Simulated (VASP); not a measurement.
# SiGe3 (P1) in VASP: single point with PBEsol

Aim: the single point of SiGe3 with PBEsol.

All numbers are computed with VASP 6.6.1; they aren't measurements. Logs are shortened: lines on timing, memory, paths and dates and some standing lists are left out, and cuts for length are marked.

## (1) The cell of the first run

The typed cell holds 16 atoms: a = 7.940 Å, b = 7.940 Å, c = 5.594 Å, α = 90.00°, β = 90.00°, γ = 90.00°.

## (2) Single point, PBEsol

The input, INCAR:

```
  ALGO = Normal
  EDIFF = 1E-6
  ENCUT = 520
  GGA = PS
  ISIF = 2
  ISMEAR = -1
  LASPH = True
  LCHARG = False
  LREAL = Auto
  LWAVE = False
  NBANDS = 106
  NELM = 80
  PREC = Accurate
  SIGMA = 0.052
```

The input, KPOINTS:

```
k-points
0
Gamma
  2 2 2
```

The input, POSCAR:

```
SiGe3
1.0
    7.9398154072      0.0000000000      0.0000000000
    0.0000000000      7.9398154072      0.0000000000
    0.0000000000      0.0000000000      5.5939547077
Si Ge
4 12
Direct
    0.0008236967     -0.0126767431     -0.0206101061
    0.0026037129      0.4931224215     -0.0096017939
    0.4937817567     -0.0076358198      0.0043182330
    0.5028041327      0.4942642617     -0.0177412949
    0.0032809327      0.2483535068      0.2522507016
    0.2513024419      0.2491496211      0.5112132917
    0.2509540711     -0.0034061245      0.7557765876
   -0.0026383485      0.7469691291      0.2375244473
    0.2476406439      0.7505136700      0.4965363763
    0.2512584862      0.5049395728      0.7532894384
    0.5018012127      0.2550303623      0.2468908084
    0.7532245642      0.2452640144      0.5117969575
    0.7379651414      0.0028520814      0.7536060301
    0.5010003125      0.7487152654      0.2374270207
    0.7552941337      0.7555251215      0.5020948768
    0.7489112398      0.5088256833      0.7584662768
```

Potentials or basis: VASP PAW PBE potentials, release 64 (Si, Ge_d).

Run with:

```console
$ cat potpaw_PBE.64/Si/POTCAR potpaw_PBE.64/Ge_d/POTCAR > POTCAR
$ mpirun -np 1 vasp_std > vasp.out
```

OUTCAR:

```text
EDIFF = 1E-6
   ENCUT = 520
   GGA = PS
   ISIF = 2
   ISMEAR = -1
   LASPH = True
   LREAL = Auto
   NELM = 80
   PREC = Accurate

 ion  position               nearest neighbor table
   1  0.001  0.987  0.979-   7 2.35   8 2.39  13 2.44   5 2.57
   2  0.003  0.493  0.990-  10 2.38  16 2.40   5 2.43   8 2.44
   3  0.494  0.992  0.004-  14 2.33   7 2.38  13 2.39  11 2.49
   4  0.503  0.494  0.982-  16 2.32  10 2.37  11 2.41  14 2.47
   5  0.003  0.248  0.252-   2 2.43   6 2.44  12 2.46   1 2.57
   6  0.251  0.249  0.511-   7 2.43  10 2.44   5 2.44  11 2.48
[... 8 lines left out ...]
  15  0.755  0.756  0.502-  13 2.42   8 2.43  16 2.43  14 2.50
  16  0.749  0.509  0.758-   4 2.32   2 2.40  15 2.43  12 2.51

  LATTYP: Found a simple tetragonal cell.
 ALAT       =     7.9398154072
 C/A-ratio  =     0.7045446803

  Lattice vectors:

 A1 = (   7.9398154072,   0.0000000000,   0.0000000000)
 A2 = (   0.0000000000,   7.9398154072,   0.0000000000)
 A3 = (   0.0000000000,   0.0000000000,   5.5939547077)

Analysis of symmetry for initial positions (statically):
=====================================================================
 Subroutine PRICEL returns:
 Original cell was already a primitive cell.

 Routine SETGRP: Setting up the symmetry group for a
 simple tetragonal supercell.

 Subroutine GETGRP returns: Found  1 space group operations
 (whereof  1 operations were pure point group operations)
 out of a pool of 16 trial point group operations.

The static configuration has the point symmetry C_1 .

Analysis of symmetry for dynamics (positions and initial velocities):
=====================================================================
 Subroutine PRICEL returns:
 Original cell was already a primitive cell.

 Routine SETGRP: Setting up the symmetry group for a
 simple tetragonal supercell.

 Subroutine GETGRP returns: Found  1 space group operations
 (whereof  1 operations were pure point group operations)
 out of a pool of 16 trial point group operations.

The dynamic configuration has the point symmetry C_1 .

 Subroutine INISYM returns: Found  1 space group operations
 (whereof  1 operations are pure point group operations),
 and found     1 'primitive' translations

----------------------------------------------------------------------------------------

                                     Primitive cell

  volume of cell :     352.6466

  direct lattice vectors                    reciprocal lattice vectors
     7.939815407  0.000000000  0.000000000     0.125947512  0.000000000  0.000000000
     0.000000000  7.939815407  0.000000000     0.000000000  0.125947512  0.000000000
     0.000000000  0.000000000  5.593954708     0.000000000  0.000000000  0.178764408

  length of vectors
     7.939815407  7.939815407  5.593954708     0.125947512  0.125947512  0.178764408

  position of ions in fractional coordinates (direct lattice)
     0.000823697  0.987323257  0.979389894
     0.002603713  0.493122421  0.990398206
     0.493781757  0.992364180  0.004318233
     0.502804133  0.494264262  0.982258705
     0.003280933  0.248353507  0.252250702
     0.251302442  0.249149621  0.511213292
[... 8 lines left out ...]
     0.755294134  0.755525121  0.502094877
     0.748911240  0.508825683  0.758466277

  ion indices of the primitive-cell ions
   primitive index   ion index
                 1           1
                 2           2
                 3           3
                 4           4
                 5           5
                 6           6
[... 8 lines left out ...]
                15          15
                16          16

----------------------------------------------------------------------------------------

 KPOINTS: k-points

Automatic generation of k-mesh.
 Grid dimensions read from file:
 generate k-points for:    2    2    2

 Generating k-lattice:

  Cartesian coordinates                     Fractional coordinates (reciprocal lattice)
     0.062973756  0.000000000  0.000000000     0.500000000  0.000000000  0.000000000
     0.000000000  0.062973756  0.000000000     0.000000000  0.500000000  0.000000000
     0.000000000  0.000000000  0.089382204     0.000000000  0.000000000  0.500000000

  Length of vectors
     0.062973756  0.062973756  0.089382204

  Shift w.r.t. Gamma in fractional coordinates (k-lattice)
     0.000000000  0.000000000  0.000000000

 Subroutine IBZKPT returns following result:
 ===========================================

 Found      8 irreducible k-points:

 Following reciprocal coordinates:
            Coordinates               Weight
  0.000000  0.000000  0.000000      1.000000
  0.500000  0.000000  0.000000      1.000000
  0.000000  0.500000  0.000000      1.000000
  0.500000  0.500000  0.000000      1.000000
  0.000000  0.000000  0.500000      1.000000
  0.500000  0.000000  0.500000      1.000000
  0.000000  0.500000  0.500000      1.000000
  0.500000  0.500000  0.500000      1.000000
   k-points           NKPTS =      8   k-points in BZ     NKDIM =      8   number of bands    NBANDS=    106
   number of dos      NEDOS =    301   number of ions     NIONS =     16
   total plane-waves  NPLWV = 151200
   dimension x,y,z NGX =    60 NGY =   60 NGZ =   42
   dimension x,y,z NGXF=   120 NGYF=  120 NGZF=   84
   ions per type =               4  12
   NGX,Y,Z   is equivalent  to a cutoff of  12.56, 12.56, 12.48 a.u.
   NGXF,Y,Z  is equivalent  to a cutoff of  25.13, 25.13, 24.96 a.u.
 SYSTEM =  unknown system
   PREC   = accura    normal or accurate (medium, high low for compatibility)
   ISTART =      0    job   : 0-new  1-cont  2-samecut
   ICHARG =      2    charge: 1-file 2-atom 10-const
   ISPIN  =      1    spin polarized calculation?
   LNONCOLLINEAR =      F non collinear calculations
   LSORBIT =      F    spin-orbit coupling
   LASPH  =      T    aspherical Exc in radial PAW
   ENCUT  =  520.0 eV  38.22 Ry    6.18 a.u.  14.76 14.76 10.40*2*pi/ulx,y,z
   NELM   =     80;   NELMIN=  2; NELMDL= -5     # of ELM steps
   EDIFF  = 0.1E-05   stopping-criterion for ELM
   LREAL  =      T    real-space projection
   EDIFFG = 0.1E-04   stopping-criterion for IOM
   NSW    =      0    number of steps for IOM
   IBRION =     -1    ionic relax: 0-MD 1-quasi-New 2-CG
   NFREE  =      0    steps in history (QN), initial steepest desc. (CG)
   ISIF   =      2    stress and relaxation
   ISYM   =      2    0-nonsym 1-usesym 2-fastsym
   POTIM  = 0.5000    time-step for ionic-motion
   TEBEG  =    0.0;   TEEND  =   0.0 temperature during run
   PSTRESS=    0.0 pullay stress
   NELECT =     184.0000    total number of electrons
   NUPDOWN=      -1.0000    fix difference up-down
   EMIN   =  10.00;   EMAX   =-10.00  energy-range for DOS
   EFERMI =   0.00;   METHOD = LEGACY
   ISMEAR =    -1;   SIGMA  =   0.05  broadening in eV -4-tet -1-fermi 0-gaus
   EFERMI_NEDOS =   21; number of points for ismear=-14 and -15
   IALGO  =     38    algorithm
   IMIX   =      4    mixing-type and parameters
     AMIX     =   0.40;   BMIX     =  1.00
     AMIX_MAG =   1.60;   BMIX_MAG =  1.00
  volume/ion in A,a.u.               =      22.04       148.74
  Fermi-wavevector in a.u.,A,eV,Ry     =   1.317956  2.490575 23.633422  1.737008
  Thomas-Fermi vector in A             =   2.447960
   LORBIT       =      0    0 simple, 1 ext, 2 COOP (PROOUT), +10 PAW based schemes
   GGA     = PS    functional components
   LHFCALC =     F    Hartree Fock is set to
   AEXX    =    0.0000 exact exchange contribution
   IVDW    =     0    specifies the selected vdW correction
   LEPSILON=     F    determine dielectric tensor
   LRPA    =     F    only Hartree local field effects (RPA)
 non-spin polarized calculation
  energy-cutoff  :      520.00
  volume of cell :      352.65
 maximum number of plane-waves:      9512
 NGX is ok and might be reduce to    60
   NGX = 29   NGY = 29   NGZ = 21

 number of electron     183.9999992 magnetization

 Free energy of the ion-electron system (eV)
  ---------------------------------------------------
  ext. energy  EPLUGINS =         0.00000000
  ---------------------------------------------------
  free energy    TOTEN  =       -80.92195001 eV

  energy without entropy =      -80.89475759  energy(sigma->0) =      -80.90835380

 E-fermi :   5.2196     XC(G=0):  -9.9864

 val. band max:        5.2070522214   @ k =   0.0000   0.0000   0.5000
 cond. band min:       5.2780354617   @ k =   0.0000   0.0000   0.0000
 fundamental gap:      0.0709832402
 Fermi energy:         5.2195998044

 k-point     1 :       0.0000    0.0000    0.0000
  band No.  band energies     occupation
      1     -19.6564      2.00000
      2     -19.6253      2.00000
      3     -19.6219      2.00000
      4     -19.6067      2.00000
      5     -19.5998      2.00000
      6     -19.5924      2.00000
[... 96 lines left out ...]
    103       7.3494      0.00000
    104       7.4675      0.00000

 k-point     2 :       0.5000    0.0000    0.0000
  band No.  band energies     occupation
      1     -19.6565      2.00000
      2     -19.6252      2.00000
      3     -19.6220      2.00000
      4     -19.6076      2.00000
      5     -19.6015      2.00000
      6     -19.5924      2.00000
[... 634 lines left out ...]
 k-point     8 :       0.5000    0.5000    0.5000
  band No.  band energies     occupation
      1     -19.6619      2.00000
      2     -19.6339      2.00000
      3     -19.6319      2.00000
      4     -19.6226      2.00000
      5     -19.5922      2.00000
      6     -19.5796      2.00000
[... 96 lines left out ...]
    103       9.5097      0.00000
    104       9.5629      0.00000
 [bands above 104 left out]

------------------------ aborting loop because EDIFF is reached ----------------------------------------

  FORCE on cell =-STRESS in cart. coord.  units (eV):
  Direction    XX          YY          ZZ          XY          YZ          ZX
  --------------------------------------------------------------------------------------
  -------------------------------------------------------------------------------------
  Total        2.8425182      1.2396143     -1.8568508     -0.0663592     -3.2020812     -1.2705881
  in kB       12.9143956      5.6319320     -8.4362190     -0.3014895    -14.5479960     -5.7726550
  external PRESSURE =       3.3700362 kB  Pullay stress =       0.0000000 kB

 VOLUME and BASIS-vectors are now :
 -----------------------------------------------------------------------------
  energy-cutoff  :      520.00
  volume of cell :      352.65
      direct lattice vectors                 reciprocal lattice vectors
     7.939815407  0.000000000  0.000000000     0.125947512  0.000000000  0.000000000
     0.000000000  7.939815407  0.000000000     0.000000000  0.125947512  0.000000000
     0.000000000  0.000000000  5.593954708     0.000000000  0.000000000  0.178764408

 POSITION                                       TOTAL-FORCE (eV/Angst)
 -----------------------------------------------------------------------------------
      0.00654      7.83916      5.47866        -0.611399      0.808312      0.873873
      0.02067      3.91530      5.54024        -0.198029      0.131564      0.714663
      3.92054      7.87919      0.02416         0.171029      0.845527      0.067079
      3.99217      3.92437      5.49471        -0.375223      0.433915      0.977471
      0.02605      1.97188      1.41108        -0.094422     -0.605569     -0.590229
      1.99530      1.97820      2.85970         0.181315      0.117026     -0.519834
[... 8 lines left out ...]
      5.99690      5.99873      2.80870        -0.517500     -0.179332     -0.551057
      5.94622      4.03998      4.24283         0.575904     -0.517685     -0.485107
 -----------------------------------------------------------------------------------
    total drift:                                0.004154     -0.001955      0.001541

  FREE ENERGIE OF THE ION-ELECTRON SYSTEM (eV)
  ---------------------------------------------------
  free  energy   TOTEN  =       -80.9219500137 eV

  energy  without entropy=      -80.8947575868  energy(sigma->0) =      -80.90835380
```

It took 14 min on 1 thread of Intel Xeon 8259CL, shared host; peak memory 0.48 GiB.

Results:

```yaml
Free_energy: -80.9220 eV
Pressure: 0.3 GPa
Largest_force: 1.338 eV/Å
Band_gap_on_the_k_mesh: zero (bands 92 and 93 overlap by 0.07 eV)
```

Forces in eV/Å, atoms in the order of the input:
```
Si  -0.611  0.808  0.874
Si  -0.198  0.132  0.715
Si   0.171  0.846  0.067
Si  -0.375  0.434  0.977
Ge  -0.094 -0.606 -0.590
Ge   0.181  0.117 -0.520
Ge   0.081  0.059 -0.156
Ge   0.268 -0.203 -0.093
Ge   0.213 -0.011 -0.513
Ge  -0.086 -0.166 -0.063
Ge   0.016 -0.537  0.000
Ge  -0.151  0.999 -0.770
Ge   0.444 -0.411  0.641
Ge   0.083 -0.763  0.467
Ge  -0.517 -0.179 -0.551
Ge   0.576 -0.518 -0.485
```

Caveat: the k points lie up to 0.56 Å⁻¹ apart; the atoms stand as in a frame of molecular dynamics; semilocal functionals underestimate gaps, and a narrow one can read as zero; the PAW data sets were made with another functional, which shifts forces and pressure a little.

The gap in the log of VASP goes by the Fermi energy; the results here count the filled bands.